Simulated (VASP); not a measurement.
HoSiI4:

```
CELL_PARAMETERS angstrom
6.57232 0.00000 0.00000
0.00000 4.92185 0.00000
-0.28740 0.00000 6.59808
ATOMIC_POSITIONS crystal
Ho 0.50000 0.50000 0.50000
Si 0.00000 0.00000 0.00000
I 0.67496 0.00000 0.70499
I 0.81325 0.50000 0.21330
I 0.18675 0.50000 0.78670
I 0.32504 0.00000 0.29501
```

The cell was generated, and may not be a known phase.

| Property | Result |
| --- | --- |
| Program | VASP 6.6.1 |
| Task | relaxation of cell and atoms |
| Functional | PBE |
| Potentials or basis | VASP PAW PBE potentials, release 64 (Ho_3, Si, I), 4f in core |
| Cutoff | 500 eV |
| k mesh | 3 × 3 × 3 |
| Occupations | gaussian, width 0.2 eV |
| Spin | no spin polarisation |

At the start: pressure 3.3 GPa; volume 35.57 Å³/atom.

Problem. Where does the relaxation end?

Solution. Over 12 steps the energy falls by 115.2 meV/atom and the volume is 39.90 Å³/atom (+12.2 %); space group P2/m (No. 10, to 0.1 Å) before and after.

The path:
| step | energy change (eV) | largest force (eV/Å) | pressure (GPa) | volume (Å³) |
| --- | --- | --- | --- | --- |
| 1 | 0.0000 | 0.7351 | 3.34 | 213.43 |
| 2 | -0.3228 | 0.1278 | -0.40 | 237.09 |
| 3 | -0.3237 | 0.1017 | -0.59 | 238.80 |
| 4 | -0.4032 | 0.1143 | -0.40 | 237.19 |
| 5 | -0.5340 | 0.0572 | 0.58 | 231.34 |
| 6 | -0.5465 | 0.2300 | 1.13 | 228.10 |
| 7 | -0.5940 | 0.3584 | 0.76 | 231.26 |
| 8 | -0.6166 | 0.5168 | 0.36 | 235.55 |
| 9 | -0.6511 | 0.3956 | 0.12 | 237.64 |
| 10 | -0.6821 | 0.1590 | -0.33 | 242.48 |
| 11 | -0.6902 | 0.0877 | -0.02 | 240.40 |
| 12 | -0.6912 | 0.0529 | 0.14 | 239.38 |

Final structure:
```cif
data_structure
_symmetry_space_group_name_H-M 'P 1'
_symmetry_Int_Tables_number 1
_cell_length_a 7.5928
_cell_length_b 4.2708
_cell_length_c 7.4047
_cell_angle_alpha 90.000
_cell_angle_beta 85.518
_cell_angle_gamma 90.000
_cell_volume 239.38
loop_
_atom_site_label
_atom_site_type_symbol
_atom_site_fract_x
_atom_site_fract_y
_atom_site_fract_z
_atom_site_occupancy
Ho1 Ho 0.50000 0.50000 0.50000 1
Si1 Si 0.00000 0.00000 0.00000 1
I1 I 0.67953 0.00000 0.70966 1
I2 I 0.81631 0.50000 0.21190 1
I3 I 0.18369 0.50000 0.78810 1
I4 I 0.32047 0.00000 0.29034 1
```

Caveat: the k points lie up to 0.49 Å⁻¹ apart in the final cell, too coarse for converged energies and pressures of a metal; a cell axis changed by over 15 % at a fixed basis, so the end point is rough; an odd number of electrons without spin polarisation forces a metal; a magnetic or distorted state may lie lower; the run has no spin polarisation; the relaxation stopped at a loose force limit of 0.08 eV/Å, so its end isn't a converged minimum.

The PBE cell relaxation behind this (6 atoms in its input) took 7.2 min on one MPI rank of Intel Xeon Platinum 8259CL (Skylake/Cascade Lake). Command: `mpirun -np 1 vasp_std > vasp.out`. The host was shared, so the time is rough.
